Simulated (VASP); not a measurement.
# BAs (F-43m) in VASP: further runs

BAs is run at these levels: PBE; tasks: single point.

Everything below comes from runs of VASP 6.6.1. Logs are shortened: lines on timing, memory, paths and dates and some standing lists are left out, and cuts for length are marked.

### Step 1. The cell of the first run

The structure is cubic, space group F-43m (No. 216). Conventional cell: a = 4.809 Å, b = 4.809 Å, c = 4.809 Å, α = 90.00°, β = 90.00°, γ = 90.00°. Within 2.8 Å of B (site symmetry -43m) lie 4 As at 2.08 Å. As (site symmetry -43m) has 4 B at 2.08 Å within 2.8 Å.

### Step 2. Single point, PBE

File INCAR:

```
SYSTEM = BAs
ALGO = Normal ; EDIFF = 1E-6
ENCUT = 500 ; GGA = PE
GGA_COMPAT = .FALSE. ; ISIF = 2
ISMEAR = 0 ; LASPH = .TRUE.
LCHARG = .FALSE. ; LREAL = .FALSE.
LWAVE = .FALSE. ; NBANDS = 11
NELM = 120 ; PREC = Accurate
SIGMA = 0.02
```

File KPOINTS:

```
k-points
0
G
  10 10 10
  0 0 0
```

File POSCAR:

```
BAs
1.0
    0.0000000000      2.4047314406      2.4047314406
    2.4047314406      0.0000000000      2.4047314406
    2.4047314406      2.4047314406      0.0000000000
B As
1 1
Direct
    0.0000000000      0.0000000000      0.0000000000
    0.2500000000      0.2500000000      0.2500000000
```

Potentials or basis: VASP PAW PBE potentials, release 64 (B, As).

Run with:

```sh
$ cat potpaw_PBE.64/B/POTCAR potpaw_PBE.64/As/POTCAR > POTCAR
$ mpirun -np 1 vasp_std > vasp.out
```

OUTCAR:

```text
SYSTEM = BAs
   EDIFF = 1E-6
   ENCUT = 500
   GGA = PE
   ISIF = 2
   ISMEAR = 0
   LASPH = .TRUE.
   LREAL = .FALSE.
   NELM = 120
   PREC = Accurate

 ion  position               nearest neighbor table
   1  0.000  0.000  0.000-   2 2.08   2 2.08   2 2.08   2 2.08
   2  0.250  0.250  0.250-   1 2.08   1 2.08   1 2.08   1 2.08

  LATTYP: Found a face centered cubic cell.
 ALAT       =     4.8094628812

  Lattice vectors:

 A1 = (   0.0000000000,   2.4047314406,   2.4047314406)
 A2 = (   2.4047314406,   0.0000000000,   2.4047314406)
 A3 = (   2.4047314406,   2.4047314406,   0.0000000000)

Analysis of symmetry for initial positions (statically):
=====================================================================
 Subroutine PRICEL returns:
 Original cell was already a primitive cell.

 Routine SETGRP: Setting up the symmetry group for a
 face centered cubic supercell.

 Subroutine GETGRP returns: Found 24 space group operations
 (whereof 24 operations were pure point group operations)
 out of a pool of 48 trial point group operations.

The static configuration has the point symmetry T_d .

Analysis of symmetry for dynamics (positions and initial velocities):
=====================================================================
 Subroutine PRICEL returns:
 Original cell was already a primitive cell.

 Routine SETGRP: Setting up the symmetry group for a
 face centered cubic supercell.

 Subroutine GETGRP returns: Found 24 space group operations
 (whereof 24 operations were pure point group operations)
 out of a pool of 48 trial point group operations.

The dynamic configuration has the point symmetry T_d .

 Subroutine INISYM returns: Found 24 space group operations
 (whereof 24 operations are pure point group operations),
 and found     1 'primitive' translations

----------------------------------------------------------------------------------------

                                     Primitive cell

  volume of cell :      27.8118

  direct lattice vectors                    reciprocal lattice vectors
     0.000000000  2.404731441  2.404731441    -0.207923426  0.207923426  0.207923426
     2.404731441  0.000000000  2.404731441     0.207923426 -0.207923426  0.207923426
     2.404731441  2.404731441  0.000000000     0.207923426  0.207923426 -0.207923426

  length of vectors
     3.400803817  3.400803817  3.400803817     0.360133938  0.360133938  0.360133938

  position of ions in fractional coordinates (direct lattice)
     0.000000000  0.000000000  0.000000000
     0.250000000  0.250000000  0.250000000

  ion indices of the primitive-cell ions
   primitive index   ion index
                 1           1
                 2           2

----------------------------------------------------------------------------------------

 KPOINTS: k-points

Automatic generation of k-mesh.
 Grid dimensions read from file:
 generate k-points for:   10   10   10

 Generating k-lattice:

  Cartesian coordinates                     Fractional coordinates (reciprocal lattice)
    -0.020792343  0.020792343  0.020792343     0.100000000  0.000000000  0.000000000
     0.020792343 -0.020792343  0.020792343     0.000000000  0.100000000  0.000000000
     0.020792343  0.020792343 -0.020792343     0.000000000  0.000000000  0.100000000

  Length of vectors
     0.036013394  0.036013394  0.036013394

  Shift w.r.t. Gamma in fractional coordinates (k-lattice)
     0.000000000  0.000000000  0.000000000

 Subroutine IBZKPT returns following result:
 ===========================================

 Found     47 irreducible k-points:

 Following reciprocal coordinates:
            Coordinates               Weight
  0.000000  0.000000  0.000000      1.000000
  0.100000  0.000000  0.000000      8.000000
  0.200000  0.000000  0.000000      8.000000
  0.300000  0.000000  0.000000      8.000000
  0.400000  0.000000  0.000000      8.000000
  0.500000  0.000000  0.000000      4.000000
[... 16 lines left out ...]
  0.300000  0.300000  0.000000      6.000000
  0.400000  0.300000  0.000000     24.000000
 [... further k-points ...]
   k-points           NKPTS =     47   k-points in BZ     NKDIM =     47   number of bands    NBANDS=     11
   number of dos      NEDOS =    301   number of ions     NIONS =      2
   total plane-waves  NPLWV =  21952
   dimension x,y,z NGX =    28 NGY =   28 NGZ =   28
   dimension x,y,z NGXF=    56 NGYF=   56 NGZF=   56
   ions per type =               1   1
   NGX,Y,Z   is equivalent  to a cutoff of  13.69, 13.69, 13.69 a.u.
   NGXF,Y,Z  is equivalent  to a cutoff of  27.38, 27.38, 27.38 a.u.
 SYSTEM =  BAs
   PREC   = accura    normal or accurate (medium, high low for compatibility)
   ISTART =      0    job   : 0-new  1-cont  2-samecut
   ICHARG =      2    charge: 1-file 2-atom 10-const
   ISPIN  =      1    spin polarized calculation?
   LNONCOLLINEAR =      F non collinear calculations
   LSORBIT =      F    spin-orbit coupling
   LASPH  =      T    aspherical Exc in radial PAW
   ENCUT  =  500.0 eV  36.75 Ry    6.06 a.u.   6.20  6.20  6.20*2*pi/ulx,y,z
   NELM   =    120;   NELMIN=  2; NELMDL= -5     # of ELM steps
   EDIFF  = 0.1E-05   stopping-criterion for ELM
   LREAL  =      F    real-space projection
   EDIFFG = 0.1E-04   stopping-criterion for IOM
   NSW    =      0    number of steps for IOM
   IBRION =     -1    ionic relax: 0-MD 1-quasi-New 2-CG
   NFREE  =      0    steps in history (QN), initial steepest desc. (CG)
   ISIF   =      2    stress and relaxation
   ISYM   =      2    0-nonsym 1-usesym 2-fastsym
   POTIM  = 0.5000    time-step for ionic-motion
   TEBEG  =    0.0;   TEEND  =   0.0 temperature during run
   PSTRESS=    0.0 pullay stress
   NELECT =       8.0000    total number of electrons
   NUPDOWN=      -1.0000    fix difference up-down
   EMIN   =  10.00;   EMAX   =-10.00  energy-range for DOS
   EFERMI =   0.00;   METHOD = LEGACY
   ISMEAR =     0;   SIGMA  =   0.02  broadening in eV -4-tet -1-fermi 0-gaus
   EFERMI_NEDOS =   21; number of points for ismear=-14 and -15
   IALGO  =     38    algorithm
   IMIX   =      4    mixing-type and parameters
     AMIX     =   0.40;   BMIX     =  1.00
     AMIX_MAG =   1.60;   BMIX_MAG =  1.00
  volume/ion in A,a.u.               =      13.91        93.84
  Fermi-wavevector in a.u.,A,eV,Ry     =   1.080675  2.042179 15.889665  1.167857
  Thomas-Fermi vector in A             =   2.216672
   LORBIT       =      0    0 simple, 1 ext, 2 COOP (PROOUT), +10 PAW based schemes
   GGA     = PE    functional components
   LHFCALC =     F    Hartree Fock is set to
   AEXX    =    0.0000 exact exchange contribution
   IVDW    =     0    specifies the selected vdW correction
   LEPSILON=     F    determine dielectric tensor
   LRPA    =     F    only Hartree local field effects (RPA)
 non-spin polarized calculation
 Gauss-broadening in eV      SIGMA  =   0.02
  energy-cutoff  :      500.00
  volume of cell :       27.81
 maximum number of plane-waves:       725
 NGX is ok and might be reduce to    28

 number of electron       8.0000000 magnetization

 Free energy of the ion-electron system (eV)
  ---------------------------------------------------
  ext. energy  EPLUGINS =         0.00000000
  ---------------------------------------------------
  free energy    TOTEN  =       -11.41317706 eV

  energy without entropy =      -11.41317706  energy(sigma->0) =      -11.41317706

 E-fermi :   6.0328     XC(G=0): -10.4964

 val. band max:        5.9039877003   @ k =   0.0000   0.0000   0.0000
 cond. band min:       7.1002649937   @ k =   0.4000   0.4000   0.0000
 fundamental gap:      1.1962772934
 Fermi energy:         6.0328167847

 k-point     1 :       0.0000    0.0000    0.0000
  band No.  band energies     occupation
      1      -9.3134      2.00000
      2       5.9040      2.00000
      3       5.9040      2.00000
      4       5.9040      2.00000
      5       9.1552      0.00000
      6       9.1552      0.00000
      7       9.1552      0.00000
      8      10.3338      0.00000
      9      15.3892      0.00000
     10      18.7728      0.00000
     11      18.7728      0.00000

 k-point     2 :       0.1000    0.0000    0.0000
  band No.  band energies     occupation
      1      -9.1523      2.00000
      2       4.5203      2.00000
      3       5.6094      2.00000
      4       5.6094      2.00000
      5       9.2578      0.00000
      6       9.5439      0.00000
      7       9.5439      0.00000
      8      11.2538      0.00000
      9      16.0199      0.00000
     10      17.7304      0.00000
     11      17.7304      0.00000

 k-point     3 :       0.2000    0.0000    0.0000
  band No.  band energies     occupation
      1      -8.6774      2.00000
      2       2.1879      2.00000
      3       5.0463      2.00000
      4       5.0463      2.00000
      5       9.0121      0.00000
      6      10.2500      0.00000
      7      10.2500      0.00000
      8      12.9198      0.00000
      9      17.0153      0.00000
     10      17.0208      0.00000
     11      17.0208      0.00000

 k-point     4 :       0.3000    0.0000    0.0000
  band No.  band energies     occupation
      1      -7.9259      2.00000
      2      -0.0652      2.00000
      3       4.5471      2.00000
      4       4.5471      2.00000
      5       8.7297      0.00000
      6      10.6564      0.00000
      7      10.6564      0.00000
      8      14.2363      0.00000
      9      17.1345      0.00000
     10      17.4492      0.00000
     11      17.4492      0.00000
[... 239 lines left out ...]
 k-point    22 :      -0.2000    0.2000    0.0000
  band No.  band energies     occupation
      1      -7.6677      2.00000
      2       0.4863      2.00000
      3       1.9164      2.00000
      4       4.6355      2.00000
      5       9.7601      0.00000
      6      10.9682      0.00000
      7      11.8309      0.00000
      8      12.8093      0.00000
      9      15.7598      0.00000
     10      18.3986      0.00000
     11      19.8757      0.00000

 k-point    23 :       0.3000    0.3000    0.0000
  band No.  band energies     occupation
      1      -7.4355      2.00000
      2       0.7191      2.00000
      3       2.7826      2.00000
      4       2.7826      2.00000
      5       7.3137      0.00000
      6       9.5493      0.00000
      7      14.2293      0.00000
      8      14.2293      0.00000
      9      16.7216      0.00000
     10      20.7364      0.00000
     11      20.8937      0.00000

 k-point    24 :       0.4000    0.3000    0.0000
  band No.  band energies     occupation
      1      -6.7247      2.00000
      2      -0.4995      2.00000
      3       2.0115      2.00000
      4       2.4911      2.00000
      5       7.6107      0.00000
      6       9.2921      0.00000
      7      14.5960      0.00000
      8      14.8397      0.00000
      9      17.7811      0.00000
     10      21.4632      0.00000
     11      21.6439      0.00000

 [... further k-points ...]

------------------------ aborting loop because EDIFF is reached ----------------------------------------

  FORCE on cell =-STRESS in cart. coord.  units (eV):
  Direction    XX          YY          ZZ          XY          YZ          ZX
  --------------------------------------------------------------------------------------
  -------------------------------------------------------------------------------------
  Total        0.1010364      0.1010364      0.1010364     -0.0000000      0.0000000     -0.0000000
  in kB        5.8204793      5.8204793      5.8204793     -0.0000000      0.0000000     -0.0000000
  external PRESSURE =       5.8204793 kB  Pullay stress =       0.0000000 kB

 VOLUME and BASIS-vectors are now :
 -----------------------------------------------------------------------------
  energy-cutoff  :      500.00
  volume of cell :       27.81
      direct lattice vectors                 reciprocal lattice vectors
     0.000000000  2.404731441  2.404731441    -0.207923426  0.207923426  0.207923426
     2.404731441  0.000000000  2.404731441     0.207923426 -0.207923426  0.207923426
     2.404731441  2.404731441  0.000000000     0.207923426  0.207923426 -0.207923426

 POSITION                                       TOTAL-FORCE (eV/Angst)
 -----------------------------------------------------------------------------------
      0.00000      0.00000      0.00000        -0.000000     -0.000000     -0.000000
      1.20237      1.20237      1.20237         0.000000      0.000000      0.000000
 -----------------------------------------------------------------------------------
    total drift:                               -0.000000     -0.000000     -0.000000

  FREE ENERGIE OF THE ION-ELECTRON SYSTEM (eV)
  ---------------------------------------------------
  free  energy   TOTEN  =       -11.4131770604 eV

  energy  without entropy=      -11.4131770604  energy(sigma->0) =      -11.41317706
```

Run time: 15 s. Hardware: 1 thread of Intel Xeon 8481C, shared host; peak memory 0.16 GiB.

Results:

| Property | Result |
| --- | --- |
| Free energy | -11.4132 eV |
| Pressure | 0.6 GPa |
| Band gap on the k mesh | 1.20 eV (least direct gap 3.25 eV) |

Levels at points of the mesh, in eV from the valence-band top:
```csv
k point,band 2,band 3,band 4,band 5,band 6,band 7
"(0.00, 0.00, 0.00)",0.00,0.00,0.00,3.25,3.25,3.25
"(0.50, 0.00, 0.00)",-8.64,-1.79,-1.79,2.57,4.76,4.76
"(0.50, 0.50, 0.00)",-8.42,-4.00,-4.00,1.45,1.46,11.17
```

A k mesh can miss the band edges. Expect the measured gap to be larger: semilocal functionals such as PBE lack the derivative discontinuity.

### Step 3. Single point, PBE

File INCAR:

```
  PREC = Accurate
  ENCUT = 500
  EDIFF = 1E-6
  ISMEAR = 0
  SIGMA = 0.02
  LREAL = False
  LASPH = True
  NELM = 120
  ALGO = Normal
  ISIF = 2
  LWAVE = False
  LCHARG = False
  GGA = PE
  NBANDS = 11
  GGA_COMPAT = False
```

File KPOINTS:

```
regular mesh
0
Gamma
  10 10 10
```

POSCAR is that of step 2.

Potentials or basis: VASP PAW PBE potentials, release 64 (B, As).

Run with:

```sh
$ cat potpaw_PBE.64/B/POTCAR potpaw_PBE.64/As/POTCAR > POTCAR
$ mpirun -np 1 vasp_std > vasp.out
```

OUTCAR:

```text
PREC = Accurate
   ENCUT = 500
   EDIFF = 1E-6
   ISMEAR = 0
   LREAL = False
   LASPH = True
   NELM = 120
   ISIF = 2
   GGA = PE

 ion  position               nearest neighbor table
   1  0.000  0.000  0.000-   2 2.08   2 2.08   2 2.08   2 2.08
   2  0.250  0.250  0.250-   1 2.08   1 2.08   1 2.08   1 2.08

  LATTYP: Found a face centered cubic cell.
 ALAT       =     4.8094628812

  Lattice vectors:

 A1 = (   0.0000000000,   2.4047314406,   2.4047314406)
[... 522 lines left out ...]

------------------------ aborting loop because EDIFF is reached ----------------------------------------

  FORCE on cell =-STRESS in cart. coord.  units (eV):
  Direction    XX          YY          ZZ          XY          YZ          ZX
  --------------------------------------------------------------------------------------
  -------------------------------------------------------------------------------------
  Total        0.1010364      0.1010364      0.1010364     -0.0000000      0.0000000     -0.0000000
  in kB        5.8204793      5.8204793      5.8204793     -0.0000000      0.0000000     -0.0000000
  external PRESSURE =       5.8204793 kB  Pullay stress =       0.0000000 kB

 VOLUME and BASIS-vectors are now :
 -----------------------------------------------------------------------------
  energy-cutoff  :      500.00
  volume of cell :       27.81
      direct lattice vectors                 reciprocal lattice vectors
     0.000000000  2.404731441  2.404731441    -0.207923426  0.207923426  0.207923426
     2.404731441  0.000000000  2.404731441     0.207923426 -0.207923426  0.207923426
     2.404731441  2.404731441  0.000000000     0.207923426  0.207923426 -0.207923426

 POSITION                                       TOTAL-FORCE (eV/Angst)
 -----------------------------------------------------------------------------------
      0.00000      0.00000      0.00000        -0.000000     -0.000000     -0.000000
      1.20237      1.20237      1.20237         0.000000      0.000000      0.000000
 -----------------------------------------------------------------------------------
    total drift:                               -0.000000     -0.000000     -0.000000

  FREE ENERGIE OF THE ION-ELECTRON SYSTEM (eV)
  ---------------------------------------------------
  free  energy   TOTEN  =       -11.4131770604 eV

  energy  without entropy=      -11.4131770604  energy(sigma->0) =      -11.41317706
```

OSZICAR:

```text
N       E                     dE             d eps       ncg     rms          rms(c)
DAV:   1     0.107640104484E+02    0.10764E+02   -0.37988E+03  1034   0.628E+02
DAV:   2    -0.113911541502E+02   -0.22155E+02   -0.21473E+02  1412   0.100E+02
DAV:   3    -0.120121455440E+02   -0.62099E+00   -0.61978E+00  1305   0.158E+01
DAV:   4    -0.120136772363E+02   -0.15317E-02   -0.15316E-02  1138   0.916E-01
DAV:   5    -0.120136798025E+02   -0.25662E-05   -0.25662E-05  1245   0.384E-02    0.479E+00
DAV:   6    -0.114739040172E+02    0.53978E+00   -0.15227E+00  1103   0.495E+00    0.233E+00
DAV:   7    -0.114192120441E+02    0.54692E-01   -0.17821E-01  1205   0.207E+00    0.967E-01
DAV:   8    -0.114127124299E+02    0.64996E-02   -0.19755E-02  1172   0.793E-01    0.962E-02
DAV:   9    -0.114130133677E+02   -0.30094E-03   -0.77210E-04  1175   0.159E-01    0.566E-02
DAV:  10    -0.114131707011E+02   -0.15733E-03   -0.19314E-04  1090   0.844E-02    0.120E-02
DAV:  11    -0.114131768450E+02   -0.61440E-05   -0.56293E-06  1269   0.158E-02    0.101E-02
DAV:  12    -0.114131770604E+02   -0.21542E-06   -0.27912E-06  1094   0.908E-03
   1 F= -.11413177E+02 E0= -.11413177E+02  d E =-.323353E-22
```

Wall time 12 s (1 thread of Intel Xeon 8481C, shared host); peak memory 0.16 GiB.

Results:

```
Free energy            : -11.4132 eV
Pressure               : 0.6 GPa
Band gap on the k mesh : 1.20 eV (least direct gap 3.25 eV)
```

Levels at points of the mesh, in eV from the valence-band top:
| k point | band 2 | band 3 | band 4 | band 5 | band 6 | band 7 |
| --- | --- | --- | --- | --- | --- | --- |
| (0.00, 0.00, 0.00) | 0.00 | 0.00 | 0.00 | 3.25 | 3.25 | 3.25 |
| (0.50, 0.00, 0.00) | -8.64 | -1.79 | -1.79 | 2.57 | 4.76 | 4.76 |
| (0.50, 0.50, 0.00) | -8.42 | -4.00 | -4.00 | 1.45 | 1.46 | 11.17 |

[end of part 1 of 2]
